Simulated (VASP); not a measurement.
# InP (Cmmm) in VASP: further runs

The runs below take InP through single point, relaxation of cell and atoms, with PBE.

All numbers are computed with VASP 6.6.1; they aren't measurements. Logs are shortened: lines on timing, memory, paths and dates and some standing lists are left out, and cuts for length are marked.

**1. The cell of the first run**

It takes space group Cmmm (No. 65, orthorhombic). Conventional cell: a = 5.740 Å, b = 6.025 Å, c = 5.631 Å, α = 90.00°, β = 90.00°, γ = 90.00°. Within 4.2 Å of In (site symmetry m2m) lie 8 P at 2.86 to 4.04 Å and 8 In at 2.87 to 4.16 Å. Within 3.1 Å of P (site symmetry m2m) lie 3 P at 2.09 to 3.01 Å and 2 In at 2.86 Å.

The cell was generated, and may not be a known phase.

**2. Single point, PBE**

Contents of INCAR:

```
  PREC = Accurate
  ENCUT = 520
  EDIFF = 1E-6
  ISMEAR = 0
  SIGMA = 0.1
  LREAL = F
  LASPH = T
  NELM = 100
  ALGO = Normal
  ISIF = 2
  LWAVE = F
  LCHARG = F
  GGA = PE
  NBANDS = 26
```

Contents of KPOINTS:

```
regular mesh
0
Gamma
  4 4 4
```

Contents of POSCAR:

```
InP
1.0
    3.0126846566     -2.8701536875      0.0000000000
    3.0126846566      2.8701536875      0.0000000000
    0.0000000000      0.0000000000      5.6305128484
In P
2 2
Direct
    0.7473074865      0.7473074865      0.5000000000
    0.2526925135      0.2526925135      0.5000000000
    0.1737136502      0.1737136502      0.0000000000
    0.8262863498      0.8262863498      0.0000000000
```

Potentials or basis: VASP PAW PBE potentials, release 64 (In_d, P).

Launch:

```bash
$ cat potpaw_PBE.64/In_d/POTCAR potpaw_PBE.64/P/POTCAR > POTCAR
$ mpirun -np 1 vasp_std > vasp.out
```

OUTCAR:

```text
PREC = Accurate
   ENCUT = 520
   EDIFF = 1E-6
   ISMEAR = 0
   LREAL = F
   LASPH = T
   NELM = 100
   ISIF = 2
   GGA = PE

 ion  position               nearest neighbor table
   1  0.747  0.747  0.500-   4 2.86   4 2.86   2 2.87   2 2.87   2 2.98   2 3.05
   2  0.253  0.253  0.500-   3 2.86   3 2.86   1 2.87   1 2.87   1 2.98   1 3.05
   3  0.174  0.174  0.000-   4 2.09   2 2.86   2 2.86
   4  0.826  0.826  0.000-   3 2.09   1 2.86   1 2.86

  LATTYP: Found a base centered orthorhombic cell.
 ALAT       =     5.7403073750
 B/A-ratio  =     1.0496596993
 C/A-ratio  =     0.9808730579

  Lattice vectors:

 A1 = (  -3.0126846566,  -2.8701536875,   0.0000000000)
 A2 = (   3.0126846566,  -2.8701536875,   0.0000000000)
 A3 = (   0.0000000000,   0.0000000000,   5.6305128484)

Analysis of symmetry for initial positions (statically):
=====================================================================
 Subroutine PRICEL returns:
 Original cell was already a primitive cell.

 Routine SETGRP: Setting up the symmetry group for a
 base centered orthorhombic supercell.

 Subroutine GETGRP returns: Found  8 space group operations
 (whereof  8 operations were pure point group operations)
 out of a pool of  8 trial point group operations.

The static configuration has the point symmetry D_2h.

Analysis of symmetry for dynamics (positions and initial velocities):
=====================================================================
 Subroutine PRICEL returns:
 Original cell was already a primitive cell.

 Routine SETGRP: Setting up the symmetry group for a
 base centered orthorhombic supercell.

 Subroutine GETGRP returns: Found  8 space group operations
 (whereof  8 operations were pure point group operations)
 out of a pool of  8 trial point group operations.

The dynamic configuration has the point symmetry D_2h.

 Subroutine INISYM returns: Found  8 space group operations
 (whereof  8 operations are pure point group operations),
 and found     1 'primitive' translations

----------------------------------------------------------------------------------------

                                     Primitive cell

  volume of cell :      97.3726

  direct lattice vectors                    reciprocal lattice vectors
     3.012684657 -2.870153688  0.000000000     0.165964931 -0.174206699  0.000000000
     3.012684657  2.870153688  0.000000000     0.165964931  0.174206699  0.000000000
     0.000000000  0.000000000  5.630512848     0.000000000  0.000000000  0.177603715

  length of vectors
     4.161015625  4.161015625  5.630512848     0.240608255  0.240608255  0.177603715

  position of ions in fractional coordinates (direct lattice)
     0.747307486  0.747307486  0.500000000
     0.252692514  0.252692514  0.500000000
     0.173713650  0.173713650  0.000000000
     0.826286350  0.826286350  0.000000000

  ion indices of the primitive-cell ions
   primitive index   ion index
                 1           1
                 2           2
                 3           3
                 4           4

----------------------------------------------------------------------------------------

 KPOINTS: regular mesh

Automatic generation of k-mesh.
 Grid dimensions read from file:
 generate k-points for:    4    4    4

 Generating k-lattice:

  Cartesian coordinates                     Fractional coordinates (reciprocal lattice)
     0.041491233 -0.043551675  0.000000000     0.250000000  0.000000000  0.000000000
     0.041491233  0.043551675  0.000000000     0.000000000  0.250000000  0.000000000
     0.000000000  0.000000000  0.044400929     0.000000000  0.000000000  0.250000000

  Length of vectors
     0.060152064  0.060152064  0.044400929

  Shift w.r.t. Gamma in fractional coordinates (k-lattice)
     0.000000000  0.000000000  0.000000000

 Subroutine IBZKPT returns following result:
 ===========================================

 Found     21 irreducible k-points:

 Following reciprocal coordinates:
            Coordinates               Weight
  0.000000  0.000000  0.000000      1.000000
  0.250000  0.000000  0.000000      4.000000
  0.500000  0.000000  0.000000      2.000000
  0.250000  0.250000  0.000000      2.000000
  0.500000  0.250000  0.000000      4.000000
 -0.250000  0.250000  0.000000      2.000000
[... 13 lines left out ...]
 -0.250000  0.250000  0.500000      2.000000
  0.500000  0.500000  0.500000      1.000000
   k-points           NKPTS =     21   k-points in BZ     NKDIM =     21   number of bands    NBANDS=     26
   number of dos      NEDOS =    301   number of ions     NIONS =      4
   total plane-waves  NPLWV =  43008
   dimension x,y,z NGX =    32 NGY =   32 NGZ =   42
   dimension x,y,z NGXF=    64 NGYF=   64 NGZF=   84
   ions per type =               2   2
   NGX,Y,Z   is equivalent  to a cutoff of  12.79, 12.79, 12.40 a.u.
   NGXF,Y,Z  is equivalent  to a cutoff of  25.57, 25.57, 24.80 a.u.
 SYSTEM =  unknown system
[... 34 lines left out ...]
   GGA     = PE    functional components
   LHFCALC =     F    Hartree Fock is set to
   AEXX    =    0.0000 exact exchange contribution
   IVDW    =     0    specifies the selected vdW correction
   LEPSILON=     F    determine dielectric tensor
   LRPA    =     F    only Hartree local field effects (RPA)
 non-spin polarized calculation
 Gauss-broadening in eV      SIGMA  =   0.10
  energy-cutoff  :      520.00
  volume of cell :       97.37
 maximum number of plane-waves:      2642
 NGX is ok and might be reduce to    32

 number of electron      36.0000004 magnetization

 Free energy of the ion-electron system (eV)
  ---------------------------------------------------
  ext. energy  EPLUGINS =         0.00000000
  ---------------------------------------------------
  free energy    TOTEN  =       -15.08081252 eV

  energy without entropy =      -15.07187150  energy(sigma->0) =      -15.07634201

 E-fermi :   6.2500     XC(G=0):  -9.6904

 val. band max:        6.2413829785   @ k =   0.5000   0.2500   0.0000
 cond. band min:       6.3410896291   @ k =   0.2500   0.0000   0.2500
 fundamental gap:      0.0997066506
 Fermi energy:         6.2499954159

 k-point     1 :       0.0000    0.0000    0.0000
  band No.  band energies     occupation
      1      -9.2111      2.00000
      2      -8.9228      2.00000
      3      -8.8820      2.00000
      4      -8.6945      2.00000
      5      -8.6269      2.00000
      6      -8.4060      2.00000
[... 18 lines left out ...]
     25      12.7342      0.00000
     26      14.0332      0.00000

 k-point     2 :       0.2500    0.0000    0.0000
  band No.  band energies     occupation
      1      -9.0573      2.00000
      2      -8.8133      2.00000
      3      -8.7987      2.00000
      4      -8.6482      2.00000
      5      -8.5992      2.00000
      6      -8.4501      2.00000
[... 18 lines left out ...]
     25      12.3217      0.00000
     26      13.1645      0.00000

 k-point     3 :       0.5000    0.0000    0.0000
  band No.  band energies     occupation
      1      -8.6697      2.00000
      2      -8.6605      2.00000
      3      -8.6217      2.00000
      4      -8.6104      2.00000
      5      -8.5592      2.00000
      6      -8.5402      2.00000
[... 18 lines left out ...]
     25      11.6444      0.00000
     26      11.8810      0.00000

 k-point     4 :       0.2500    0.2500    0.0000
  band No.  band energies     occupation
      1      -9.1067      2.00000
      2      -8.7547      2.00000
      3      -8.7186      2.00000
      4      -8.6547      2.00000
      5      -8.5717      2.00000
      6      -8.5545      2.00000
[... 18 lines left out ...]
     25      12.2474      0.00000
     26      13.2860      0.00000
[... 409 lines left out ...]
      1      -8.9226      2.00000
      2      -8.7803      2.00000
      3      -8.6858      2.00000
      4      -8.6585      2.00000
      5      -8.5806      2.00000
      6      -8.4955      2.00000
[... 18 lines left out ...]
     25      13.2015      0.00000
     26      13.9345      0.00000

 k-point    20 :      -0.2500    0.2500    0.5000
  band No.  band energies     occupation
      1      -8.9433      2.00000
      2      -8.6976      2.00000
      3      -8.6771      2.00000
      4      -8.6274      2.00000
      5      -8.5956      2.00000
      6      -8.5501      2.00000
[... 18 lines left out ...]
     25      11.5963      0.00000
     26      13.1523      0.00000

 k-point    21 :       0.5000    0.5000    0.5000
  band No.  band energies     occupation
      1      -9.0425      2.00000
      2      -8.8544      2.00000
      3      -8.7467      2.00000
      4      -8.7108      2.00000
      5      -8.5759      2.00000
      6      -8.4532      2.00000
[... 18 lines left out ...]
     25      12.5572      0.00000
     26      12.7818      0.00000

------------------------ aborting loop because EDIFF is reached ----------------------------------------

  FORCE on cell =-STRESS in cart. coord.  units (eV):
  Direction    XX          YY          ZZ          XY          YZ          ZX
  --------------------------------------------------------------------------------------
  -------------------------------------------------------------------------------------
  Total       -0.1407859     -0.0461716      0.0930483      0.0000000      0.0000000      0.0000000
  in kB       -2.3165040     -0.7597115      1.5310246      0.0000000      0.0000000      0.0000000
  external PRESSURE =      -0.5150636 kB  Pullay stress =       0.0000000 kB

 VOLUME and BASIS-vectors are now :
 -----------------------------------------------------------------------------
  energy-cutoff  :      520.00
  volume of cell :       97.37
      direct lattice vectors                 reciprocal lattice vectors
     3.012684657 -2.870153688  0.000000000     0.165964931 -0.174206699  0.000000000
     3.012684657  2.870153688  0.000000000     0.165964931  0.174206699  0.000000000
     0.000000000  0.000000000  5.630512848     0.000000000  0.000000000  0.177603715

 POSITION                                       TOTAL-FORCE (eV/Angst)
 -----------------------------------------------------------------------------------
      4.50280      0.00000      2.81526         0.011769      0.000000     -0.000000
      1.52257      0.00000      2.81526        -0.011769      0.000000      0.000000
      1.04669      0.00000      0.00000        -0.050284      0.000000      0.000000
      4.97868      0.00000      0.00000         0.050284      0.000000      0.000000
 -----------------------------------------------------------------------------------
    total drift:                                0.000000      0.000000      0.000000

  FREE ENERGIE OF THE ION-ELECTRON SYSTEM (eV)
  ---------------------------------------------------
  free  energy   TOTEN  =       -15.0808125188 eV

  energy  without entropy=      -15.0718715028  energy(sigma->0) =      -15.07634201
```

Wall time 70 s (1 thread of Oxide Virtual Turin-like, shared host); peak memory 0.18 GiB.

Results:

| Quantity | Value |
| --- | --- |
| Free energy | -15.0808 eV |
| Pressure | -0.1 GPa |
| Largest force | 0.050 eV/Å |
| Band gap on the k mesh | zero (bands 18 and 19 overlap by 2.40 eV) |

Forces on the atoms (eV/Å):
```
In   0.012  0.000  0.000
In  -0.012  0.000  0.000
P   -0.050  0.000  0.000
P    0.050  0.000  0.000
```

Caveat: the k points lie up to 0.38 Å⁻¹ apart, too coarse for converged energies and pressures of a metal; spin-orbit coupling is left out, which moves the levels of the heavy elements.

**3. Single point, PBE**

This run uses another cell than the first one, of 25.54 Å³/atom.

Contents of INCAR:

```
SYSTEM = InP
ALGO = Normal
EDIFF = 1E-6
ENCUT = 520
GGA = PE
ISIF = 2
ISMEAR = 0
LASPH = .True.
LCHARG = .False.
LREAL = .False.
LWAVE = .False.
NBANDS = 26
NELM = 100
PREC = Accurate
SIGMA = 0.1
```

Contents of KPOINTS:

```
k-points
0
Gamma
  4 4 4
  0 0 0
```

Contents of POSCAR:

```
InP
1.0
    3.0946907200     -3.2610453800      0.0000000000
    3.0946907200      3.2610453800      0.0000000000
    0.0000000000      0.0000000000      5.0611157600
In P
2 2
Direct
    0.7452827700      0.7452827700      0.5000000000
    0.2547172300      0.2547172300      0.5000000000
    0.2028444800      0.2028444800      0.0000000000
    0.7971555200      0.7971555200      0.0000000000
```

Potentials or basis: VASP PAW PBE potentials, release 64 (In_d, P).

Launch:

```bash
$ cat potpaw_PBE.64/In_d/POTCAR potpaw_PBE.64/P/POTCAR > POTCAR
$ mpirun -np 1 vasp_std > vasp.out
```

Run time: 81 s. Hardware: 1 thread of Oxide Virtual Turin-like, shared host; peak memory 0.19 GiB.

The run converged. Its results:

```yaml
Free_energy: -13.9810 eV
Pressure: -1.0 GPa
Largest_force: 1.960 eV/Å
Band_gap_on_the_k_mesh: zero (bands 18 and 19 overlap by 1.73 eV)
```

Forces in eV/Å, atoms in the order of the input:
```
In  -0.274  0.000  0.000
In   0.274  0.000  0.000
P   -1.960  0.000  0.000
P    1.960  0.000  0.000
```

Stress tensor (GPa, compression positive):
```
-8.93  0.00  0.00
 0.00 -4.66  0.00
 0.00  0.00 10.71
```

Levels at points of the mesh, in eV from the Fermi level:
| k point | band 16 | band 17 | band 18 | band 19 | band 20 | band 21 |
| --- | --- | --- | --- | --- | --- | --- |
| (0.00, 0.00, 0.00) | -2.46 | -1.96 | 0.04 | 0.93 | 1.21 | 2.36 |
| (0.50, 0.00, 0.00) | -3.04 | -2.37 | -1.87 | -0.83 | 0.33 | 3.99 |
| (0.50, 0.50, 0.00) | -2.92 | -2.47 | -1.96 | -0.38 | -0.03 | 2.18 |
| (0.00, 0.00, 0.50) | -1.70 | -0.71 | 0.30 | 0.39 | 1.86 | 3.04 |
| (0.50, 0.00, 0.50) | -1.62 | -0.33 | 0.89 | 0.95 | 1.20 | 2.30 |
| (0.50, 0.50, 0.50) | -3.56 | -2.40 | -2.24 | 2.45 | 3.05 | 3.63 |

Caveat: the stress differs along the axes, from -9 to 11 GPa; spin-orbit coupling is left out, which moves the levels of the heavy elements; forces of over 1 eV/Å act on the atoms, so gaps and moduli don't describe the material at rest.

**4. Relaxation of cell and atoms, PBE**

This run uses another cell than the first one, of 25.54 Å³/atom.

Contents of INCAR:

```
ALGO     = Normal         # electronic algorithm
EDIFF    = 1E-6           # SCF threshold, eV
EDIFFG   = -0.04          # ionic threshold
ENCUT    = 600            # plane-wave cutoff, eV
GGA      = PE             # functional
IBRION   = 2              # ionic algorithm
ISIF     = 3              # what is computed and relaxed
ISMEAR   = 0              # smearing method
LASPH    = T              # aspherical terms in the spheres
LCHARG   = F              # write CHGCAR
LREAL    = F              # projectors in reciprocal space
LWAVE    = F              # write WAVECAR
NELM     = 60             # most SCF steps
NSW      = 90             # ionic steps
PREC     = Accurate       # precision mode
SIGMA    = 0.1            # smearing width, eV
```

Contents of KPOINTS:

```
k-points
0
Gamma
  4 4 4
```

POSCAR is that of step 3.

Launch:

```bash
$ cat potpaw_PBE.64/In_d/POTCAR potpaw_PBE.64/P/POTCAR > POTCAR
$ mpirun -np 1 vasp_std > vasp.out
```

It took 9.9 min on 1 thread of Oxide Virtual Turin-like, shared host; peak memory 0.22 GiB.

The run converged. Its results:

```
Free energy                           : -15.0802 eV
Relaxed volume                        : 24.43 Å³/atom
Relaxed cell                          : a = 4.165 Å, b = 4.165 Å, c = 5.640 Å, α = 90.00°, β = 90.00°, γ = 87.13°
Space group after relaxing (to 0.1 Å) : Cmmm (No. 65)
Energy gained by relaxing             : 274.8 meV/atom
Ionic steps                           : 13
Pressure after relaxing               : 0.0 GPa
Largest force after relaxing          : 0.034 eV/Å
Band gap on the k mesh                : zero (bands 18 and 19 overlap by 2.42 eV)
```

Forces in eV/Å, atoms in the order of the input:
```
In  -0.034  0.000  0.000
In   0.034  0.000  0.000
P    0.029  0.000  0.000
P   -0.029  0.000  0.000
```

Stress tensor (GPa, compression positive):
```
 0.00  0.00  0.00
 0.00 -0.07  0.00
 0.00  0.00  0.03
```

The path:
```csv
step,energy change (eV),largest force (eV/Å),pressure (GPa),volume (Å³)
1,0.0000,1.9601,-0.92,102.15
2,-0.8583,0.9622,-1.17,99.37
3,-0.8779,0.5992,-0.36,98.89
4,-0.8237,0.7224,1.93,97.87
5,-0.8788,0.4795,-0.13,98.77
6,-1.0234,0.1038,0.11,98.14
7,-1.0750,0.7638,1.18,96.99
8,-0.9820,0.9939,-1.63,99.78
9,-1.0936,0.1148,0.13,97.77
10,-1.0936,0.1364,0.16,97.74
11,-1.0987,0.0504,-0.09,97.91
12,-1.0987,0.0496,-0.09,97.91
13,-1.0990,0.0341,-0.01,97.70
```

Final structure:
```cif
data_structure
_symmetry_space_group_name_H-M 'P 1'
_symmetry_Int_Tables_number 1
_cell_length_a 4.1646
_cell_length_b 4.1646
_cell_length_c 5.6401
_cell_angle_alpha 90.000
_cell_angle_beta 90.000
_cell_angle_gamma 87.130
_cell_volume 97.70
loop_
_atom_site_label
_atom_site_type_symbol
_atom_site_fract_x
_atom_site_fract_y
_atom_site_fract_z
_atom_site_occupancy
In1 In 0.74860 0.74860 0.50000 1
In2 In 0.25140 0.25140 0.50000 1
P1 P 0.17284 0.17284 0.00000 1
P2 P 0.82716 0.82716 0.00000 1
```

Levels at points of the mesh, in eV from the Fermi level:
```
           k point  band 14  band 15  band 16  band 17  band 18  band 19  band 20  band 21  band 22
(0.00, 0.00, 0.00)    -5.21    -3.65    -2.51    -0.73    -0.45     0.85     0.99     1.47     3.66
(0.50, 0.00, 0.00)    -4.90    -4.15    -3.04    -2.30    -2.20     0.50     1.89     3.69     4.72
(0.50, 0.50, 0.00)    -4.64    -3.43    -3.42    -2.73    -2.46    -1.74    -1.63     3.18     3.46
(0.00, 0.00, 0.50)    -4.09    -2.09    -1.81    -1.51    -0.69    -0.04     0.67     0.92     4.79
(0.50, 0.00, 0.50)    -6.38    -3.40    -2.15    -0.65     0.68     0.69     2.26     2.52     2.92
(0.50, 0.50, 0.50)    -5.14    -4.67    -3.84    -3.02    -2.84     0.88     1.84     3.73     4.25
```

Caveat: spin-orbit coupling is left out, which moves the levels of the heavy elements.

**5. Summary**

```tsv
task	cell	cutoff (eV)	gap on the mesh (eV)	pressure (GPa)	largest force (eV/Å)
single point	a = 4.161, b = 4.161, c = 5.631 Å, angles 90.0, 90.0, 87.2°, 4 atoms, atomic positions A	520	none	-0.1	0.05
single point	a = 4.496, b = 4.496, c = 5.061 Å, angles 90.0, 90.0, 93.0°, 4 atoms, atomic positions B	520	none	-1.0	1.96
relaxation of cell and atoms	relaxed from a = 4.496, b = 4.496, c = 5.061 Å, angles 90.0, 90.0, 93.0°, 4 atoms, atomic positions B	600	none	0.0	0.03
```

Alike in all rows: level PBE; potentials or basis VASP PAW PBE potentials, release 64 (In_d, P); no spin polarisation; k mesh 4 × 4 × 4; smearing gaussian 0.1 eV.

Caveats: some runs use coarse meshes; spin-orbit coupling is left out, which moves the levels of the heavy elements; the stress differs along the axes, from -9 to 11 GPa (at least some runs); forces of over 1 eV/Å act on the atoms, so gaps and moduli don't describe the material at rest (at least some runs).

Total energies depend on the potentials used, so only differences within one code and one set of settings carry meaning.

The gap in the log of VASP goes by the Fermi energy; the results here count the filled bands.